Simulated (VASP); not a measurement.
# Ca (Pm-3m) in VASP: single point with LDA

Aim: the single point of Ca with LDA.

All numbers are computed with VASP 6.6.1; they aren't measurements. Logs are shortened: lines on timing, memory, paths and dates and some standing lists are left out, and cuts for length are marked.

### 1 The cell of the first run

Symmetry: Pm-3m, No. 221, cubic system. The conventional cell has a = 3.369 Å, b = 3.369 Å, c = 3.369 Å, α = 90.00°, β = 90.00°, γ = 90.00°. Ca (site symmetry m-3m) has 6 Ca at 3.37 Å within 4.4 Å.

This isn't the form of Ca at room conditions, which is fcc.

### 2 Single point, LDA, non-collinear spin, zero start, spin-orbit coupling

INCAR reads:

```
PREC = Accurate
ENCUT = 500
EDIFF = 1E-6
ISMEAR = -1
SIGMA = 0.1
LREAL = F
LASPH = T
NELM = 200
ALGO = Normal
ISIF = 2
LWAVE = F
LCHARG = F
MAGMOM = 0 0 0
LORBIT = 11
LSORBIT = T
GGA_COMPAT = F
LORBMOM = T
NBANDS = 21
```

KPOINTS reads:

```
Automatic mesh
0
Gamma
  9 9 9
```

POSCAR reads:

```
Ca
1.0
    3.3690013122      0.0000000000      0.0000000000
    0.0000000000      3.3690013122      0.0000000000
    0.0000000000      0.0000000000      3.3690013122
Ca
1
Direct
    0.0000000000      0.0000000000      0.0000000000
```

Potentials or basis: VASP PAW LDA potentials, release 64 (Ca_sv).

The run is started by

```sh
$ cat potpaw_LDA.64/Ca_sv/POTCAR > POTCAR
$ mpirun -np 1 vasp_ncl > vasp.out
```

OUTCAR:

```text
PREC = Accurate
   ENCUT = 500
   EDIFF = 1E-6
   ISMEAR = -1
   LREAL = F
   LASPH = T
   NELM = 200
   ISIF = 2
   LORBIT = 11
   LSORBIT = T

 ion  position               nearest neighbor table
   1  0.000  0.000  0.000-

  LATTYP: Found a simple cubic cell.
 ALAT       =     3.3690013122

  Lattice vectors:

 A1 = (   3.3690013122,   0.0000000000,   0.0000000000)
 A2 = (   0.0000000000,   3.3690013122,   0.0000000000)
 A3 = (   0.0000000000,   0.0000000000,   3.3690013122)

Analysis of symmetry for initial positions (statically):
=====================================================================
 Subroutine PRICEL returns:
 Original cell was already a primitive cell.

 Routine SETGRP: Setting up the symmetry group for a
 simple cubic supercell.

 Subroutine GETGRP returns: Found 48 space group operations
 (whereof 48 operations were pure point group operations)
 out of a pool of 48 trial point group operations.

The static configuration has the point symmetry O_h .

Analysis of symmetry for dynamics (positions and initial velocities):
=====================================================================
 Subroutine PRICEL returns:
 Original cell was already a primitive cell.

 Routine SETGRP: Setting up the symmetry group for a
 simple cubic supercell.

 Subroutine GETGRP returns: Found 48 space group operations
 (whereof 48 operations were pure point group operations)
 out of a pool of 48 trial point group operations.

The dynamic configuration has the point symmetry O_h .

Analysis of structural, dynamic, and magnetic symmetry:
=====================================================================
 Subroutine PRICEL returns:
 Original cell was already a primitive cell.

 Routine SETGRP: Setting up the symmetry group for a
 simple cubic supercell.

 Subroutine GETGRP returns: Found 48 space group operations
 (whereof 48 operations were pure point group operations)
 out of a pool of 48 trial point group operations.

The overall configuration has the point symmetry O_h .

 Subroutine INISYM returns: Found 48 space group operations
 (whereof 48 operations are pure point group operations),
 and found     1 'primitive' translations

----------------------------------------------------------------------------------------

                                     Primitive cell

  volume of cell :      38.2387

  direct lattice vectors                    reciprocal lattice vectors
     3.369001312  0.000000000  0.000000000     0.296823868  0.000000000  0.000000000
     0.000000000  3.369001312  0.000000000     0.000000000  0.296823868  0.000000000
     0.000000000  0.000000000  3.369001312     0.000000000  0.000000000  0.296823868

  length of vectors
     3.369001312  3.369001312  3.369001312     0.296823868  0.296823868  0.296823868

  position of ions in fractional coordinates (direct lattice)
     0.000000000  0.000000000  0.000000000

  ion indices of the primitive-cell ions
   primitive index   ion index
                 1           1

----------------------------------------------------------------------------------------

 KPOINTS: Automatic mesh

Automatic generation of k-mesh.
 Grid dimensions read from file:
 generate k-points for:    9    9    9

 Generating k-lattice:

  Cartesian coordinates                     Fractional coordinates (reciprocal lattice)
     0.032980430  0.000000000  0.000000000     0.111111111  0.000000000  0.000000000
     0.000000000  0.032980430  0.000000000     0.000000000  0.111111111  0.000000000
     0.000000000  0.000000000  0.032980430     0.000000000  0.000000000  0.111111111

  Length of vectors
     0.032980430  0.032980430  0.032980430

  Shift w.r.t. Gamma in fractional coordinates (k-lattice)
     0.000000000  0.000000000  0.000000000

 Subroutine IBZKPT returns following result:
 ===========================================

 Found     35 irreducible k-points:

 Following reciprocal coordinates:
[... 42 lines left out ...]
   ENCUT  =  500.0 eV  36.75 Ry    6.06 a.u.   6.14  6.14  6.14*2*pi/ulx,y,z
   NELM   =    200;   NELMIN=  2; NELMDL= -5     # of ELM steps
   EDIFF  = 0.1E-05   stopping-criterion for ELM
   LREAL  =      F    real-space projection
   EDIFFG = 0.1E-04   stopping-criterion for IOM
   NSW    =      0    number of steps for IOM
   IBRION =     -1    ionic relax: 0-MD 1-quasi-New 2-CG
   NFREE  =      0    steps in history (QN), initial steepest desc. (CG)
   ISIF   =      2    stress and relaxation
   ISYM   =      2    0-nonsym 1-usesym 2-fastsym
   POTIM  = 0.5000    time-step for ionic-motion
   TEBEG  =    0.0;   TEEND  =   0.0 temperature during run
   PSTRESS=    0.0 pullay stress
   NELECT =      10.0000    total number of electrons
   NUPDOWN=      -1.0000    fix difference up-down
   EMIN   =  10.00;   EMAX   =-10.00  energy-range for DOS
   EFERMI =   0.00;   METHOD = LEGACY
   ISMEAR =    -1;   SIGMA  =   0.10  broadening in eV -4-tet -1-fermi 0-gaus
   EFERMI_NEDOS =   21; number of points for ismear=-14 and -15
   IALGO  =     38    algorithm
   IMIX   =      4    mixing-type and parameters
     AMIX     =   0.40;   BMIX     =  1.00
     AMIX_MAG =   1.60;   BMIX_MAG =  1.00
  volume/ion in A,a.u.               =      38.24       258.05
  Fermi-wavevector in a.u.,A,eV,Ry     =   1.046904  1.978362 14.912103  1.096009
  Thomas-Fermi vector in A             =   2.181762
   LORBIT       =     11    0 simple, 1 ext, 2 COOP (PROOUT), +10 PAW based schemes
   GGA     = CA    functional components
   LHFCALC =     F    Hartree Fock is set to
   AEXX    =    0.0000 exact exchange contribution
   IVDW    =     0    specifies the selected vdW correction
   LEPSILON=     F    determine dielectric tensor
   LRPA    =     F    only Hartree local field effects (RPA)
  energy-cutoff  :      500.00
  volume of cell :       38.24
 maximum number of plane-waves:      1966
 NGX is ok and might be reduce to    28

 number of electron      10.0000001 magnetization      -0.0000000      0.0000000     -0.0000000

 number of electron      10.0000001 magnetization       0.0000000      0.0000000      0.0000000

 number of electron      10.0000001 magnetization      -0.0000000     -0.0000000     -0.0000000

 Free energy of the ion-electron system (eV)
  ---------------------------------------------------
  ext. energy  EPLUGINS =         0.00000000
  ---------------------------------------------------
  free energy    TOTEN  =        -1.84017807 eV

  energy without entropy =       -1.80488613  energy(sigma->0) =       -1.82253210

 E-fermi :   2.0692     XC(G=0):  -8.2658

 val. band max:        2.0558455870   @ k =   0.4444   0.1111   0.1111
 cond. band min:       2.0898270820   @ k =   0.4444   0.3333   0.3333
 fundamental gap:      0.0339814950
 Fermi energy:         2.0691512656

 k-point     1 :       0.0000    0.0000    0.0000
  band No.  band energies     occupation
      1     -39.4348      1.00000
      2     -39.4348      1.00000
      3     -20.8312      1.00000
      4     -20.8312      1.00000
      5     -20.4453      1.00000
      6     -20.4453      1.00000
[... 565 lines left out ...]
     20       5.8158      0.00000
     21       7.9079      0.00000

 [... further k-points ...]

------------------------ aborting loop because EDIFF is reached ----------------------------------------

  FORCE on cell =-STRESS in cart. coord.  units (eV):
  Direction    XX          YY          ZZ          XY          YZ          ZX
  --------------------------------------------------------------------------------------
  -------------------------------------------------------------------------------------
  Total       -0.0057907     -0.0057907     -0.0057907      0.0000000     -0.0000000      0.0000000
  in kB       -0.2426276     -0.2426276     -0.2426276      0.0000000     -0.0000000      0.0000000
  external PRESSURE =      -0.2426276 kB  Pullay stress =       0.0000000 kB

 VOLUME and BASIS-vectors are now :
 -----------------------------------------------------------------------------
  energy-cutoff  :      500.00
  volume of cell :       38.24
      direct lattice vectors                 reciprocal lattice vectors
     3.369001312  0.000000000  0.000000000     0.296823868  0.000000000  0.000000000
     0.000000000  3.369001312  0.000000000     0.000000000  0.296823868  0.000000000
     0.000000000  0.000000000  3.369001312     0.000000000  0.000000000  0.296823868

 POSITION                                       TOTAL-FORCE (eV/Angst)
 -----------------------------------------------------------------------------------
      0.00000      0.00000      0.00000         0.000000      0.000000      0.000000
 -----------------------------------------------------------------------------------
    total drift:                               -0.000000     -0.000000     -0.000000

  FREE ENERGIE OF THE ION-ELECTRON SYSTEM (eV)
  ---------------------------------------------------
  free  energy   TOTEN  =        -1.8401780664 eV

  energy  without entropy=       -1.8048861308  energy(sigma->0) =       -1.82253210

 orbital moment (x)

 # of ion     p       d       tot
 ----------------------------------------
  1        -0.000  -0.000  -0.000
 ----------------------------------------
           -0.000  -0.000  -0.000

 orbital moment (y)

 # of ion     p       d       tot
 ----------------------------------------
  1         0.000   0.000   0.000
 ----------------------------------------
            0.000   0.000   0.000

 orbital moment (z)

 # of ion     p       d       tot
 ----------------------------------------
  1         0.000  -0.000  -0.000
 ----------------------------------------
            0.000  -0.000  -0.000

 Spin-Orbit-Coupling matrix elements

 Ion:    1  E_soc:     -0.0062843
 l=   1
     0.0000000    -0.0010460    -0.0010460
    -0.0010460     0.0000000    -0.0010460
    -0.0010460    -0.0010460     0.0000000
 l=   2
     0.0000000    -0.0000013     0.0000000    -0.0000013    -0.0000002
    -0.0000013     0.0000000    -0.0000001    -0.0000013    -0.0000000
     0.0000000    -0.0000001     0.0000000    -0.0000001     0.0000000
    -0.0000013    -0.0000013    -0.0000001     0.0000000    -0.0000000
    -0.0000002    -0.0000000     0.0000000    -0.0000000     0.0000000
 l=   3
     0.0000000     0.0000000     0.0000000     0.0000000     0.0000000     0.0000000     0.0000000
     0.0000000     0.0000000     0.0000000     0.0000000     0.0000000     0.0000000     0.0000000
     0.0000000     0.0000000     0.0000000     0.0000000     0.0000000     0.0000000     0.0000000
     0.0000000     0.0000000     0.0000000     0.0000000     0.0000000     0.0000000     0.0000000
     0.0000000     0.0000000     0.0000000     0.0000000     0.0000000     0.0000000     0.0000000
     0.0000000     0.0000000     0.0000000     0.0000000     0.0000000     0.0000000     0.0000000
     0.0000000     0.0000000     0.0000000     0.0000000     0.0000000     0.0000000     0.0000000

 total charge

# of ion       s       p       d       tot
------------------------------------------
    1        2.090   5.818   0.236   8.144

 magnetization (x)

# of ion       s       p       d       tot
------------------------------------------
    1        0.000  -0.000  -0.000  -0.000

 magnetization (y)

# of ion       s       p       d       tot
------------------------------------------
    1       -0.000   0.000   0.000   0.000

 magnetization (z)

# of ion       s       p       d       tot
------------------------------------------
    1       -0.000   0.000  -0.000  -0.000
```

Run time: 35 s. Hardware: 1 thread of Intel Xeon (Emerald Rapids), shared host; peak memory 0.22 GiB.

Results:

```yaml
Free_energy: -1.8402 eV
Pressure: 0.0 GPa
Net_moment: 0.00 μB per cell
Valence_electrons_inside_the_program's_atomic_spheres: Ca 8.14
```

Moments on the atoms (μB; x, y, z):
```
Ca  0.00 0.00 0.00
```
